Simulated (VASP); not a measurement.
Si, 2 atoms in the cell. The typed cell holds 2 atoms: a = 3.537 Å, b = 3.539 Å, c = 3.511 Å, α = 100.62°, β = 95.53°, γ = 137.75°.  This cell differs from its parent crystal: equal xy, yz and zx shear strains of -2 %.

| Quantity | Value |
| --- | --- |
| Program | VASP 6.6.1 |
| Task | single point |
| Functional | LDA |
| Potentials or basis | VASP PAW LDA potentials, release 64 (Si) |
| Cutoff | 520 eV |
| k mesh | 16 × 16 × 16 |
| Occupations | fermi-dirac, width 0.05 eV |
| Spin | no spin polarisation |
| Dipole correction | no |
| Further INCAR settings | ALGO = Normal; EDIFF = 1e-07; NBANDS = 11 |

Potentials or basis: VASP PAW LDA potentials, release 64 (Si).

Run with:

```console
$ cat potpaw_LDA.64/Si/POTCAR > POTCAR
$ mpirun -np 1 vasp_std > vasp.out
```

Hardware: 1 thread of Intel Xeon 8481C, with other jobs on the host.

**Question.** Estimate the wall time of this run.

**Answer.** It took 5.3 min on 1 thread of Intel Xeon 8481C, with other jobs on the host, peak memory 0.55 GiB. Counts: scf iterations 11, k points 2052.
